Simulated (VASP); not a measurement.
# SbAs in VASP: further runs

Runs on SbAs. Level: PBE+D3(BJ). Tasks: single point.

Everything below comes from runs of VASP 6.6.1. Logs are shortened: lines on timing, memory, paths and dates and some standing lists are left out, and cuts for length are marked.

## (1) The cell of the first run

The cell holds a slab with vacuum, 2 atoms: a = 3.892 Å, b = 3.892 Å, c = 28.000 Å, α = 90.00°, β = 90.00°, γ = 120.00°.

## (2) Single point, PBE+D3(BJ)

Input file INCAR:

```
SYSTEM = SbAs
PREC = Accurate
ENCUT = 400
EDIFF = 1E-6
ISMEAR = 0
SIGMA = 0.02
LREAL = .FALSE.
LASPH = .TRUE.
NELM = 120
ALGO = Normal
ISIF = 2
LWAVE = .FALSE.
LCHARG = .FALSE.
LDIPOL = .TRUE.
IDIPOL = 3
DIPOL = 0.5 0.5 0.500
GGA = PE
IVDW = 12
NBANDS = 12
GGA_COMPAT = .FALSE.
NELMDL = -8
```

Input file KPOINTS:

```
regular mesh
0
G
  9 9 1
  0 0 0
```

Input file POSCAR:

```
SbAs
1.0
    3.8920000000      0.0000000000      0.0000000000
   -1.9460000000      3.3705708715      0.0000000000
    0.0000000000      0.0000000000     28.0000000000
As Sb
1 1
Direct
    0.3333333333      0.6666666667      0.5348928571
    0.6666666667      0.3333333333      0.4651071429
```

Potentials or basis: VASP PAW PBE potentials, release 64 (As, Sb).

The run is started by

```console
$ cat potpaw_PBE.64/As/POTCAR potpaw_PBE.64/Sb/POTCAR > POTCAR
$ mpirun -np 1 vasp_std > vasp.out
```

OUTCAR:

```text
SYSTEM = SbAs
   PREC = Accurate
   ENCUT = 400
   EDIFF = 1E-6
   ISMEAR = 0
   LREAL = .FALSE.
   LASPH = .TRUE.
   NELM = 120
   ISIF = 2
   GGA = PE
   IVDW = 12
   NELMDL = -8
 IVDW          = 12

 ion  position               nearest neighbor table
   1  0.333  0.667  0.535-   2 2.98   2 2.98   2 2.98
   2  0.667  0.333  0.465-   1 2.98   1 2.98   1 2.98

  LATTYP: Found a hexagonal cell.
 ALAT       =     3.8920000000
 C/A-ratio  =     7.1942446043

  Lattice vectors:

 A1 = (   3.8920000000,   0.0000000000,   0.0000000000)
 A2 = (  -1.9460000000,   3.3705708715,   0.0000000000)
 A3 = (   0.0000000000,   0.0000000000,  28.0000000000)

Analysis of symmetry for initial positions (statically):
=====================================================================
 Subroutine PRICEL returns:
 Original cell was already a primitive cell.

 Routine SETGRP: Setting up the symmetry group for a
 hexagonal supercell.

 Subroutine GETGRP returns: Found  6 space group operations
 (whereof  6 operations were pure point group operations)
 out of a pool of 24 trial point group operations.

The static configuration has the point symmetry C_3v.

Analysis of symmetry for dynamics (positions and initial velocities):
=====================================================================
 Subroutine PRICEL returns:
 Original cell was already a primitive cell.

 Routine SETGRP: Setting up the symmetry group for a
 hexagonal supercell.

 Subroutine GETGRP returns: Found  6 space group operations
 (whereof  6 operations were pure point group operations)
 out of a pool of 24 trial point group operations.

The dynamic configuration has the point symmetry C_3v.

 Subroutine INISYM returns: Found  6 space group operations
 (whereof  6 operations are pure point group operations),
 and found     1 'primitive' translations

----------------------------------------------------------------------------------------

                                     Primitive cell

  volume of cell :     367.3113

  direct lattice vectors                    reciprocal lattice vectors
     3.892000000  0.000000000  0.000000000     0.256937307  0.148342824  0.000000000
    -1.946000000  3.370570872  0.000000000     0.000000000  0.296685647  0.000000000
     0.000000000  0.000000000 28.000000000     0.000000000  0.000000000  0.035714286

  length of vectors
     3.892000000  3.892000000 28.000000000     0.296685647  0.296685647  0.035714286

  position of ions in fractional coordinates (direct lattice)
     0.333333333  0.666666667  0.534892857
     0.666666667  0.333333333  0.465107143

  ion indices of the primitive-cell ions
   primitive index   ion index
                 1           1
                 2           2

----------------------------------------------------------------------------------------

 KPOINTS: regular mesh

Automatic generation of k-mesh.
 Grid dimensions read from file:
 generate k-points for:    9    9    1

 Generating k-lattice:

  Cartesian coordinates                     Fractional coordinates (reciprocal lattice)
     0.028548590  0.016482536  0.000000000     0.111111111  0.000000000  0.000000000
     0.000000000  0.032965072  0.000000000     0.000000000  0.111111111  0.000000000
     0.000000000  0.000000000  0.035714286     0.000000000  0.000000000  1.000000000

  Length of vectors
     0.032965072  0.032965072  0.035714286

  Shift w.r.t. Gamma in fractional coordinates (k-lattice)
     0.000000000  0.000000000  0.000000000

 Subroutine IBZKPT returns following result:
 ===========================================

 Found     12 irreducible k-points:

 Following reciprocal coordinates:
            Coordinates               Weight
  0.000000  0.000000  0.000000      1.000000
  0.111111 -0.000000  0.000000      6.000000
  0.222222 -0.000000  0.000000      6.000000
  0.333333  0.000000  0.000000      6.000000
  0.444444 -0.000000  0.000000      6.000000
  0.111111  0.111111  0.000000      6.000000
  0.222222  0.111111  0.000000     12.000000
  0.333333  0.111111  0.000000     12.000000
  0.444444  0.111111  0.000000      6.000000
  0.222222  0.222222  0.000000      6.000000
  0.333333  0.222222  0.000000     12.000000
  0.333333  0.333333  0.000000      2.000000
   k-points           NKPTS =     12   k-points in BZ     NKDIM =     12   number of bands    NBANDS=     12
   number of dos      NEDOS =    301   number of ions     NIONS =      2
   total plane-waves  NPLWV = 150528
   dimension x,y,z NGX =    28 NGY =   28 NGZ =  192
   dimension x,y,z NGXF=    56 NGYF=   56 NGZF=  384
   ions per type =               1   1
   NGX,Y,Z   is equivalent  to a cutoff of  11.96, 11.96, 11.40 a.u.
   NGXF,Y,Z  is equivalent  to a cutoff of  23.92, 23.92, 22.80 a.u.
 SYSTEM =  SbAs
   PREC   = accura    normal or accurate (medium, high low for compatibility)
   ISTART =      0    job   : 0-new  1-cont  2-samecut
   ICHARG =      2    charge: 1-file 2-atom 10-const
   ISPIN  =      1    spin polarized calculation?
   LNONCOLLINEAR =      F non collinear calculations
   LSORBIT =      F    spin-orbit coupling
   LASPH  =      T    aspherical Exc in radial PAW
   ENCUT  =  400.0 eV  29.40 Ry    5.42 a.u.   6.35  6.35 45.66*2*pi/ulx,y,z
   NELM   =    120;   NELMIN=  2; NELMDL= -8     # of ELM steps
   EDIFF  = 0.1E-05   stopping-criterion for ELM
   LREAL  =      F    real-space projection
[... 7 lines left out ...]
   TEBEG  =    0.0;   TEEND  =   0.0 temperature during run
   PSTRESS=    0.0 pullay stress
   NELECT =      10.0000    total number of electrons
   NUPDOWN=      -1.0000    fix difference up-down
   EMIN   =  10.00;   EMAX   =-10.00  energy-range for DOS
   EFERMI =   0.00;   METHOD = LEGACY
   ISMEAR =     0;   SIGMA  =   0.02  broadening in eV -4-tet -1-fermi 0-gaus
   EFERMI_NEDOS =   21; number of points for ismear=-14 and -15
   IALGO  =     38    algorithm
   IMIX   =      4    mixing-type and parameters
     AMIX     =   0.40;   BMIX     =  1.00
     AMIX_MAG =   1.60;   BMIX_MAG =  1.00
  volume/ion in A,a.u.               =     183.66      1239.37
  Fermi-wavevector in a.u.,A,eV,Ry     =   0.492489  0.930670  3.300034  0.242546
  Thomas-Fermi vector in A             =   1.496416
   LORBIT       =      0    0 simple, 1 ext, 2 COOP (PROOUT), +10 PAW based schemes
   GGA     = PE    functional components
   LHFCALC =     F    Hartree Fock is set to
   AEXX    =    0.0000 exact exchange contribution
   IVDW    =    12    specifies the selected vdW correction
   LEPSILON=     F    determine dielectric tensor
   LRPA    =     F    only Hartree local field effects (RPA)
 non-spin polarized calculation
 Gauss-broadening in eV      SIGMA  =   0.02
  energy-cutoff  :      400.00
  volume of cell :      367.31
 maximum number of plane-waves:      6703
 NGX is ok and might be reduce to    28
   NGX = 13   NGY = 13   NGZ = 91

 dipolmoment           0.000000      0.000000     -0.000011 electrons x Angstroem

 number of electron      10.0000000 magnetization

 dipolmoment           0.000000      0.000000      0.032461 electrons x Angstroem

 Free energy of the ion-electron system (eV)
  ---------------------------------------------------
  ext. energy  EPLUGINS =         0.00000000
  ---------------------------------------------------
  free energy    TOTEN  =        -7.87860116 eV

  energy without entropy =       -7.87860116  energy(sigma->0) =       -7.87860116

 E-fermi :  -2.3876     XC(G=0):  -1.9823

 val. band max:       -2.4557652132   @ k =   0.3333   0.3333   0.0000
 cond. band min:      -2.3164618537   @ k =   0.3333   0.0000   0.0000
 fundamental gap:      0.1393033594
 Fermi energy:        -2.3876342690

 k-point     1 :       0.0000    0.0000    0.0000
  band No.  band energies     occupation
      1     -14.3898      2.00000
      2     -10.9248      2.00000
      3      -4.6366      2.00000
      4      -2.2656      0.00000
      5      -2.2656      0.00000
      6      -1.3078      0.00000
      7      -0.0790      0.00000
      8      -0.0790      0.00000
      9       0.9188      0.00000
     10       1.4129      0.00000
     11       1.4987      0.00000
     12       1.9901      0.00000

 k-point     2 :       0.1111   -0.0000    0.0000
  band No.  band energies     occupation
      1     -14.2660      2.00000
      2     -10.8739      2.00000
      3      -4.5551      2.00000
      4      -3.3559      2.00000
      5      -2.5218      2.00000
      6      -0.9250      0.00000
      7      -0.4221      0.00000
      8      -0.0106      0.00000
      9       1.1365      0.00000
     10       1.6035      0.00000
     11       1.6709      0.00000
     12       2.1726      0.00000

 k-point     3 :       0.2222   -0.0000    0.0000
  band No.  band energies     occupation
      1     -13.9097      2.00000
      2     -10.7720      2.00000
      3      -4.8085      2.00000
      4      -4.3727      2.00000
      5      -3.0253      2.00000
      6      -1.8330      0.00000
      7      -0.1316      0.00000
      8      -0.0098      0.00000
      9       1.5741      0.00000
     10       1.9561      0.00000
     11       2.1529      0.00000
     12       2.5882      0.00000

 k-point     4 :       0.3333    0.0000    0.0000
  band No.  band energies     occupation
      1     -13.3839      2.00000
      2     -10.7725      2.00000
      3      -5.8400      2.00000
      4      -4.4984      2.00000
      5      -3.4660      2.00000
      6      -2.3165      0.00000
      7      -0.3790      0.00000
      8      -0.1394      0.00000
      9       2.0388      0.00000
     10       2.4271      0.00000
     11       2.8286      0.00000
     12       3.1276      0.00000

 k-point     5 :       0.4444   -0.0000    0.0000
  band No.  band energies     occupation
      1     -12.8878      2.00000
      2     -10.9594      2.00000
      3      -6.2461      2.00000
      4      -4.9404      2.00000
      5      -3.7098      2.00000
      6      -2.0221      0.00000
      7      -0.9931      0.00000
      8      -0.2526      0.00000
      9       2.0411      0.00000
     10       3.0837      0.00000
     11       3.7516      0.00000
     12       4.0858      0.00000

 k-point     6 :       0.1111    0.1111    0.0000
  band No.  band energies     occupation
      1     -14.0255      2.00000
      2     -10.7965      2.00000
      3      -4.4635      2.00000
      4      -4.2824      2.00000
      5      -3.2104      2.00000
      6      -1.1496      0.00000
      7      -0.4191      0.00000
      8      -0.0430      0.00000
      9       1.4758      0.00000
     10       1.8855      0.00000
     11       2.0007      0.00000
     12       2.4779      0.00000

 k-point     7 :       0.2222    0.1111    0.0000
  band No.  band energies     occupation
      1     -13.5794      2.00000
      2     -10.7417      2.00000
      3      -5.3574      2.00000
      4      -4.4416      2.00000
      5      -3.8668      2.00000
      6      -1.7607      0.00000
      7      -0.5681      0.00000
      8      -0.0011      0.00000
      9       1.9455      0.00000
     10       2.3875      0.00000
     11       2.6261      0.00000
     12       3.0452      0.00000

 k-point     8 :       0.3333    0.1111    0.0000
  band No.  band energies     occupation
      1     -13.0390      2.00000
      2     -10.8585      2.00000
      3      -6.0222      2.00000
      4      -4.8101      2.00000
      5      -4.1402      2.00000
      6      -1.9829      0.00000
      7      -0.7788      0.00000
      8      -0.2856      0.00000
      9       2.4619      0.00000
     10       2.8980      0.00000
     11       3.3852      0.00000
     12       3.6692      0.00000

 k-point     9 :       0.4444    0.1111    0.0000
  band No.  band energies     occupation
      1     -12.7375      2.00000
      2     -11.0109      2.00000
      3      -6.2006      2.00000
      4      -4.9892      2.00000
      5      -4.3153      2.00000
      6      -1.8741      0.00000
      7      -0.7621      0.00000
      8      -0.6482      0.00000
      9       2.4208      0.00000
     10       3.7436      0.00000
     11       3.9288      0.00000
     12       4.3924      0.00000

 k-point    10 :       0.2222    0.2222    0.0000
  band No.  band energies     occupation
      1     -13.1008      2.00000
      2     -10.8095      2.00000
      3      -5.6083      2.00000
      4      -5.2038      2.00000
      5      -4.2874      2.00000
      6      -1.6554      0.00000
      7      -1.3678      0.00000
      8       0.0846      0.00000
      9       2.5729      0.00000
     10       3.1232      0.00000
     11       3.4151      0.00000
     12       3.8214      0.00000

 k-point    11 :       0.3333    0.2222    0.0000
  band No.  band energies     occupation
      1     -12.6630      2.00000
      2     -10.9892      2.00000
      3      -5.9535      2.00000
      4      -5.2604      2.00000
      5      -4.7277      2.00000
      6      -2.1149      0.00000
      7      -1.0790      0.00000
      8      -0.2164      0.00000
      9       3.2657      0.00000
     10       3.8403      0.00000
     11       4.2267      0.00000
     12       4.4219      0.00000

 k-point    12 :       0.3333    0.3333    0.0000
  band No.  band energies     occupation
      1     -12.4814      2.00000
      2     -11.0657      2.00000
      3      -5.9863      2.00000
      4      -5.3043      2.00000
      5      -4.9633      2.00000
      6      -2.4558      2.00000
      7      -0.8845      0.00000
      8      -0.2920      0.00000
      9       3.4679      0.00000
     10       4.3660      0.00000
     11       4.8034      0.00000
     12       5.0370      0.00000

------------------------ aborting loop because EDIFF is reached ----------------------------------------

 vacuum level on the upper side and lower side of the slab       (xc-potential included)         0.213        -0.226

 Edisp (eV)   -0.42414

 E8    (eV) :    -0.2028

  FORCE on cell =-STRESS in cart. coord.  units (eV):
  Direction    XX          YY          ZZ          XY          YZ          ZX
  --------------------------------------------------------------------------------------
  -------------------------------------------------------------------------------------
  Total      -2.19489    -2.19489    -6.02357     0.00000    -0.00000     0.00000
  in kB      -9.57391    -9.57391   -26.27426     0.00000    -0.00000     0.00000
  external pressure =      -15.14 kB  Pullay stress =        0.00 kB

 VOLUME and BASIS-vectors are now :
 -----------------------------------------------------------------------------
  energy-cutoff  :      400.00
  volume of cell :      367.31
      direct lattice vectors                 reciprocal lattice vectors
     3.892000000  0.000000000  0.000000000     0.256937307  0.148342824  0.000000000
    -1.946000000  3.370570872  0.000000000     0.000000000  0.296685647  0.000000000
     0.000000000  0.000000000 28.000000000     0.000000000  0.000000000  0.035714286

 POSITION                                       TOTAL-FORCE (eV/Angst)
 -----------------------------------------------------------------------------------
     -0.00000      2.24705     14.97700        -0.000000     -0.000000     -3.079816
      1.94600      1.12352     13.02300         0.000000      0.000000      3.079816
 -----------------------------------------------------------------------------------
    total drift:                               -0.000000      0.000000     -0.000168

  FREE ENERGIE OF THE ION-ELECTRON SYSTEM (eV)
  ---------------------------------------------------
  free  energy   TOTEN  =        -8.3027398139 eV

  energy  without entropy=       -8.3027398087  energy(sigma->0) =       -8.30273981

 vacuum level on the upper side and lower side of the slab         1.661         1.214
```

Run time: 36 s. Hardware: 1 thread of Intel Xeon 6975P-C (Granite Rapids), shared host; peak memory 0.39 GiB.

What came out:

- Free energy: -8.3027 eV
- Largest force: 3.080 eV/Å
- Band gap on the k mesh: zero (bands 5 and 6 overlap by 0.19 eV)
- Dispersion energy per atom: -0.212 eV

Forces on the atoms (eV/Å):
```
As   0.000  0.000 -3.080
Sb   0.000  0.000  3.080
```

Levels at points of the mesh, in eV from the Fermi level:
```tsv
k point	band 1	band 2	band 3	band 4	band 5	band 6	band 7	band 8	band 9	band 10
(0.00, 0.00, 0.00)	-12.00	-8.54	-2.25	0.12	0.12	1.08	2.31	2.31	3.31	3.80
```

Caveat: spin-orbit coupling is left out, which moves the levels of the heavy elements.

[end of part 1 of 2]

The gap in the log of VASP goes by the Fermi energy; the results here count the filled bands.